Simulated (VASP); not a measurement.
Write the native input for VASP 6.6.1 that does the following.

- Task: single point
- Functional: r2SCAN
- Potentials or basis: VASP PAW PBE potentials, release 64 (Li_sv, Ba_sv, Os_sv_GW, B)
- Cutoff: 970 eV
- k mesh: 4 × 4 × 4
- Occupations: fermi-dirac, width 0.15 eV
- Spin: no spin polarisation
- Dipole correction: no
- Further INCAR settings: ALGO = Normal; EDIFF = 1e-06; NBANDS = 40

Crystal: Ba2LiB6Os.

```
Li Ba Os B
1.0
     0.00000    3.98073    3.98073
     3.98073    0.00000    3.98073
     3.98073    3.98073    0.00000
Li Ba Os B
1 2 1 6
Cartesian
  3.9807 3.9807 3.9807
  1.9904 1.9904 1.9904
  5.9711 5.9711 5.9711
  0.0000 0.0000 0.0000
  1.8550 3.9807 3.9807
  3.9807 1.8550 3.9807
  6.1064 3.9807 3.9807
  3.9807 6.1064 3.9807
  3.9807 3.9807 1.8550
  3.9807 3.9807 6.1064
```

One way to write it, as run:

POSCAR

```
Ba2LiB6Os
1.0
    0.0000000000      3.9807320000      3.9807320000
    3.9807320000      0.0000000000      3.9807320000
    3.9807320000      3.9807320000      0.0000000000
Li Ba Os B
1 2 1 6
Direct
    0.5000000000      0.5000000000      0.5000000000
    0.2500000000      0.2500000000      0.2500000000
    0.7500000000      0.7500000000      0.7500000000
    0.0000000000      0.0000000000      0.0000000000
    0.7670000000      0.2330000000      0.2330000000
    0.2330000000      0.7670000000      0.2330000000
    0.2330000000      0.7670000000      0.7670000000
    0.7670000000      0.2330000000      0.7670000000
    0.2330000000      0.2330000000      0.7670000000
    0.7670000000      0.7670000000      0.2330000000
```

INCAR.step1

```
PREC     = Accurate       # precision mode
ENCUT    = 970            # plane-wave cutoff, eV
ISMEAR   = -1             # smearing method
SIGMA    = 0.15           # smearing width, eV
LREAL    = F              # projectors in reciprocal space
LASPH    = T              # aspherical terms in the spheres
NELM     = 120            # most SCF steps
NBANDS   = 40             # bands
GGA      = PE             # functional
ALGO     = Normal         # electronic algorithm
EDIFF    = 1E-5           # SCF threshold, eV
LWAVE    = T              # write WAVECAR
LCHARG   = F              # write CHGCAR
GGA_COMPAT= F
```

INCAR.step2

```
PREC     = Accurate       # precision mode
ENCUT    = 970            # plane-wave cutoff, eV
EDIFF    = 1E-6           # SCF threshold, eV
ISMEAR   = -1             # smearing method
SIGMA    = 0.15           # smearing width, eV
LREAL    = F              # projectors in reciprocal space
LASPH    = T              # aspherical terms in the spheres
NELM     = 120            # most SCF steps
ALGO     = Normal         # electronic algorithm
ISIF     = 2              # what is computed and relaxed
LWAVE    = F              # write WAVECAR
LCHARG   = F              # write CHGCAR
METAGGA  = R2SCAN         # meta-GGA
LMIXTAU  = T            
NBANDS   = 40             # bands
ISTART   = 1            
GGA_COMPAT= F
```

KPOINTS

```
Automatic mesh
0
Gamma
  4 4 4
```

Potentials or basis: VASP PAW PBE potentials, release 64 (Li_sv, Ba_sv, Os_sv_GW, B).

Run with:

```console
$ cat potpaw_PBE.64/Li_sv/POTCAR potpaw_PBE.64/Ba_sv/POTCAR potpaw_PBE.64/Os_sv_GW/POTCAR potpaw_PBE.64/B/POTCAR > POTCAR
$ cp INCAR.step1 INCAR
$ mpirun -np 1 vasp_std > vasp.out
$ cp INCAR.step2 INCAR
$ mpirun -np 1 vasp_std > vasp.out
```

Results of the run:

| Property | Result |
| --- | --- |
| Pressure | 48.6 GPa |
| Largest force | 5.077 eV/Å |
| Band gap on the k mesh | zero (an odd number of electrons rules out a gap without spin polarisation) |

Caveat: the cell stands under pressure; the PAW data sets were made with another functional, which shifts forces and pressure a little; spin-orbit coupling is left out, which moves the levels of the heavy elements; an odd number of electrons without spin polarisation forces a metal; a magnetic or distorted state may lie lower.

It took 7 min on 1 thread of Intel(R) Xeon(R) Platinum 8488C (Sapphire Rapids) (shared host), peak memory 0.62 GiB.
